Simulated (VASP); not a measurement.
Set up this calculation in VASP 6.6.1, as the native input.

* Task: single point
* Functional: PBEsol
* Potentials or basis: VASP PAW PBE potentials, release 64 (Cs_sv, I)
* Cutoff: 500 eV
* k mesh: 6 × 6 × 6
* Occupations: gaussian, width 0.02 eV
* Spin: no spin polarisation
* Dipole correction: no
* Further INCAR settings: ALGO = Normal; EDIFF = 1e-06; NBANDS = 15

The structure of CsI lies in POSCAR:

```
CsI
1.0
    4.7722471670      0.0000000000      0.0000000000
    0.0000000000      4.7722471670      0.0000000000
    0.0000000000      0.0000000000      4.7722471670
Cs I
1 1
Direct
    0.0000000000      0.0000000000      0.0000000000
    0.5000000000      0.5000000000      0.5000000000
```

This cell differs from its parent crystal: strained.

These files were run (other wordings do the same):

INCAR

```
PREC = Accurate ; ENCUT = 500
EDIFF = 1E-6 ; ISMEAR = 0
SIGMA = 0.02 ; LREAL = F
LASPH = T ; NELM = 120
ALGO = Normal ; ISIF = 2
LWAVE = F ; LCHARG = F
GGA = PS ; NBANDS = 15
GGA_COMPAT = F
```

KPOINTS

```
regular mesh
0
Gamma
  6 6 6
```

Potentials or basis: VASP PAW PBE potentials, release 64 (Cs_sv, I).

Run with:

```console
$ cat potpaw_PBE.64/Cs_sv/POTCAR potpaw_PBE.64/I/POTCAR > POTCAR
$ mpirun -np 1 vasp_std > vasp.out
```

It gave:

- Pressure: -1.4 GPa
- Band gap on the k mesh: 3.35 eV (least direct gap 3.45 eV)

Caveat: the cell differs from its parent crystal (strained); the PAW data sets were made with another functional, which shifts forces and pressure a little; spin-orbit coupling is left out, which moves the levels of the heavy elements.

Run time: 30 s on 1 thread of AMD EPYC 9R14 (Zen 4), on a shared host, peak memory 0.18 GiB.
